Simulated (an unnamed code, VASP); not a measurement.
**One calculation of PbO2, two programs**

```
Pb O
1.0
     5.13276    0.00000    0.00000
     0.00000    5.13276    0.00000
     0.00000    0.00000    3.47496
Pb O
2 4
Direct
  0.00000 0.00000 0.00000
  0.50000 0.50000 0.50000
  0.30797 0.30797 0.00000
  0.19203 0.80797 0.50000
  0.80797 0.19203 0.50000
  0.69203 0.69203 0.00000
```

Alike in both runs: task single point; functional PBE; k mesh 4 × 4 × 6; occupations fermi-dirac, width 0.02 eV; no spin polarisation.

|  | VASP | unnamed code |
| --- | --- | --- |
| version | VASP 6.6.1 | unnamed code |
| potentials or method | VASP PAW PBE potentials, release 64 (Pb_d, O) | plane waves, PAW |
| plane-wave cutoff (eV) | 520 | 420 |
| valence electrons in the cell | 52 | 52 |

VASP gave:

| Item | Value |
| --- | --- |
| pressure (GPa) | -3.2 |
| traceless stress, the component that is largest in VASP (GPa) | -0.66 |
| rms of the force components (eV/Å) | 0.032 |

Task: Which values does the unnamed code return?

Result: Pressure (GPa): -3.4; traceless stress, the component that is largest in VASP (GPa): -0.78; rms of the force components (eV/Å): 0.037.

Atom by atom the forces differ by 0.005 eV/Å (rms over components). With one functional, cell and mesh, what is left measures potentials, basis and numerics.

Spin-orbit coupling is off throughout.

Time and hardware:

- unnamed code: 3.4 s of wall time on 2 threads of an Arm Neoverse N1, started by `dft run input.yaml --threads 2 --pin off --max-ram 3686MiB --backend cpu --events-out ev --progress --plain --runs-dir out`.

Each run was timed once on a shared host, so it is rough. A time includes anything else that the run computed. The unnamed code was a development build.
